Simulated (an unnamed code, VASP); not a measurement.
**Ba in VASP and in the unnamed code**

```xyz
1
Lattice="-2.5125 2.5125 2.5125 2.5125 -2.5125 2.5125 2.5125 2.5125 -2.5125" Properties=species:S:1:pos:R:3 pbc="T T T"
Ba    0.0000    0.0000    0.0000
```

Alike in both runs: task relaxation of cell and atoms; functional r2SCAN; k mesh 12 × 12 × 12; occupations gaussian, width 0.1 eV; no spin polarisation.

|  | VASP | unnamed code |
| --- | --- | --- |
| version | VASP 6.6.1 | unnamed code |
| potentials or method | VASP PAW PBE potentials, release 64 (Ba_sv) | scalar-relativistic, plane waves, PAW |
| plane-wave cutoff (eV) | 600 | 500 |
| valence electrons in the cell | 10 | 10 |

VASP gave:

```
gap on the k mesh at the Fermi level, each at its own relaxed structure (eV)  : none
relaxed volume (Å³/atom)                                                      : 65.49
relaxed length of the cell vector where the two differ most in proportion (Å) : 4.398
```

Q: Which values does the unnamed code return?

A: gap on the k mesh at the Fermi level, each at its own relaxed structure (eV): none; relaxed volume (Å³/atom): 65.10; relaxed length of the cell vector where the two differ most in proportion (Å): 4.389.

VASP's potentials were made for PBE, not for r2SCAN. A gap of «none» marks a metal or a gap that the smearing closes.

Neither program's run includes spin-orbit coupling.

Run times:

|  | VASP | unnamed code |
| --- | --- | --- |
| wall time | not given | 5.3 s |
| run on | 1 core | 4 threads |
| processor | Intel Xeon 6975P-C (Granite Rapids) | Intel Xeon Platinum 8488C (Sapphire Rapids) |
| launch command | `mpirun -np 1 vasp_std > vasp.out` | `dft run input.yaml --threads 4 --pin off --max-ram 10240MiB --backend cpu --events-out ev --progress --plain --runs-dir out` |

Each time is that of a single run on a host shared with other jobs, which can slow it. The unnamed code's time covers its whole relaxation, of 4 steps. The unnamed code was a development build.
